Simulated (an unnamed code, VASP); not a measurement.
# ZnHgO2: VASP beside the unnamed code

POSCAR

```
ZnHgO2
1.0
    3.2927875740      0.0000000000      0.0000000000
    0.0000000000      3.2927875740      0.0000000000
    0.0000000000      0.0000000000      5.1406117197
Zn O Hg
1 2 1
Direct
    0.0000000000      0.0000000000      0.0000000000
    0.0000000000      0.5000000000      0.2034319238
    0.5000000000      0.0000000000      0.7965680762
    0.5000000000      0.5000000000      0.5000000000
```

Contents of INCAR.step1:

```
SYSTEM = ZnHgO2
PREC = Accurate
ENCUT = 520
ISMEAR = -1
SIGMA = 0.02
LREAL = .FALSE.
LASPH = .TRUE.
NELM = 100
NBANDS = 26
GGA = PE
ALGO = Normal
EDIFF = 1E-4
LWAVE = .TRUE.
LCHARG = .FALSE.
```

INCAR.step2

```
SYSTEM = ZnHgO2
PREC = Accurate
ENCUT = 520
EDIFF = 1E-7
ISMEAR = -1
SIGMA = 0.02
LREAL = .FALSE.
LASPH = .TRUE.
NELM = 100
ALGO = Normal
ISIF = 2
LWAVE = .FALSE.
LCHARG = .FALSE.
METAGGA = R2SCAN
LMIXTAU = .TRUE.
NBANDS = 26
ISTART = 1
```

File KPOINTS:

```
regular mesh
0
G
  6 6 4
  0 0 0
```

Input for the unnamed code:

```yaml
crystal:
  lattice:
    - [3.292787574, 0.0, 0.0]
    - [0.0, 3.292787574, 0.0]
    - [0.0, 0.0, 5.1406117197]
  atoms:
    - { symbol: Zn, position: [0.0, 0.0, 0.0] }
    - { symbol: O, position: [0.0, 0.5, 0.2034319238] }
    - { symbol: Hg, position: [0.5, 0.5, 0.5] }
    - { symbol: O, position: [0.5, 0.0, 0.7965680762] }
kpoints:
  mp_grid: { grid: [6, 6, 4] }
hamiltonian:
  xc: r2scan
scf:
  occupations: { method: fermi_dirac, width: 0.02 }
  n_extra_bands: 5
output:
  forces: true
  stress: true
  eigenvalues: true
```

Alike in both runs: task single point; functional r2SCAN; k mesh 6 × 6 × 4; occupations fermi-dirac, width 0.02 eV; no spin polarisation.

|  | VASP | unnamed code |
| --- | --- | --- |
| version | VASP 6.6.1 | unnamed code |
| potentials or method | VASP PAW PBE potentials, release 64 (Zn, O, Hg) | plane waves, PAW |
| plane-wave cutoff (eV) | 520 | 500 |
| valence electrons in the cell | 36 | 44 |

The unnamed code gave:

- pressure (GPa): 4.0
- rms of the force components (eV/Å): 0.009

Problem. What did VASP give for the same quantities?

Solution. Pressure (GPa): 5.4; rms of the force components (eV/Å): 0.037.

VASP's potentials were made for PBE, not for r2SCAN. VASP's potentials hold 36 valence electrons a cell and the unnamed code's 44, so a difference there can come from the potentials and not from the codes.

Spin-orbit coupling is off throughout.

Cost of the runs:

- unnamed code: 6.9 s of wall time on 2 threads of an Arm Neoverse V1, started by `dft run input.yaml --threads 2 --pin off --max-ram 2764MiB --backend cpu --events-out ev --progress --plain --runs-dir out`.

Each run was timed once on a host shared with other jobs, which can slow it. A time includes anything else that the run computed. The unnamed code was a development build. These times show the scale of the cost.
